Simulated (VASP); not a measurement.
Write the native input for VASP 6.6.1 that does the following.

```
Task                   : single point
Functional             : PBEsol
Potentials or basis    : VASP PAW PBE potentials, release 64 (Br)
Cutoff                 : 500 eV
k mesh                 : 10 × 10 × 10
Occupations            : fermi-dirac, width 0.15 eV
Spin                   : no spin polarisation
Dipole correction      : no
Further INCAR settings : ALGO = Normal; EDIFF = 1e-06; NBANDS = 10
```

The structure of Br lies in POSCAR:

```
Br
1.0
   -1.4067733759      1.4067733759      3.5855600352
    1.4067733759     -1.4067733759      3.5855600352
    1.4067733759      1.4067733759     -3.5855600352
Br
1
Direct
    0.0000000000      0.0000000000      0.0000000000
```

These files were run (other wordings do the same):

INCAR

```
SYSTEM = Br
ALGO = Normal ; EDIFF = 1E-6
ENCUT = 500 ; GGA = PS
GGA_COMPAT = .FALSE. ; ISIF = 2
ISMEAR = -1 ; LASPH = .TRUE.
LCHARG = .FALSE. ; LREAL = .FALSE.
LWAVE = .FALSE. ; NBANDS = 10
NELM = 120 ; PREC = Accurate
SIGMA = 0.15
```

KPOINTS

```
k-points
0
G
  10 10 10
  0 0 0
```

Potentials or basis: VASP PAW PBE potentials, release 64 (Br).

Run with:

```console
$ cat potpaw_PBE.64/Br/POTCAR > POTCAR
$ mpirun -np 1 vasp_std > vasp.out
```

It gave:

- Pressure: 0.3 GPa
- Band gap on the k mesh: zero (an odd number of electrons rules out a gap without spin polarisation)

Caveat: the PAW data sets were made with another functional, which shifts forces and pressure a little; an odd number of electrons without spin polarisation forces a metal; a magnetic or distorted state may lie lower.

Wall time 21 s on 1 thread of Intel Xeon 8481C (shared host), peak memory 0.18 GiB.
